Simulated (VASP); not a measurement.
Here is a VASP 6.6.1 calculation.

File INCAR:

```
SYSTEM = In3Cu
PREC = Accurate ; ENCUT = 600
EDIFF = 1E-6 ; ISMEAR = 0
SIGMA = 0.14 ; LREAL = .FALSE.
LASPH = .TRUE. ; NELM = 120
ALGO = Normal ; ISIF = 2
LWAVE = .FALSE. ; LCHARG = .TRUE.
GGA = RP ; LELF = .TRUE.
LVHAR = .TRUE. ; NBANDS = 33
GGA_COMPAT = .FALSE.
```

The input KPOINTS:

```
Automatic mesh
0
G
  2 2 2
  0 0 0
```

Contents of POSCAR:

```
In3Cu
1.0
    4.4827670000      0.0000000000      0.0000000000
    0.0000000000      4.4827670000      0.0000000000
    0.0000000000      0.0000000000      4.4827670000
In Cu
3 1
Direct
    0.0000000000      0.5000000000      0.5000000000
    0.5000000000      0.0000000000      0.5000000000
    0.5000000000      0.6115382530      0.0000000000
    0.0000000000      0.0000000000      0.0000000000
```

Potentials or basis: VASP PAW PBE potentials, release 64 (In_d, Cu).

The run is started by

```sh
$ cat potpaw_PBE.64/In_d/POTCAR potpaw_PBE.64/Cu/POTCAR > POTCAR
$ mpirun -np 1 vasp_std > vasp.out
```

(1) Predict the pressure.

(2) Estimate the largest force.

(3) Predict the band gap on the k mesh.

## Answers

(1) 8.5 GPa.

(2) 1.065 eV/Å.

(3) zero (band 25 reaches 9.98 eV, above the bottom of band 26 at 5.71 eV).

Caveat: the k points lie up to 0.70 Å⁻¹ apart; the PAW data sets were made with another functional, which shifts forces and pressure a little; spin-orbit coupling is left out, which moves the levels of the heavy elements.

Timing: the RPBE single point behind this (4 atoms in its input) took 19 s (wall time) on one MPI rank of Intel Xeon 6975P-C (Granite Rapids). The host was shared, so the time is rough.
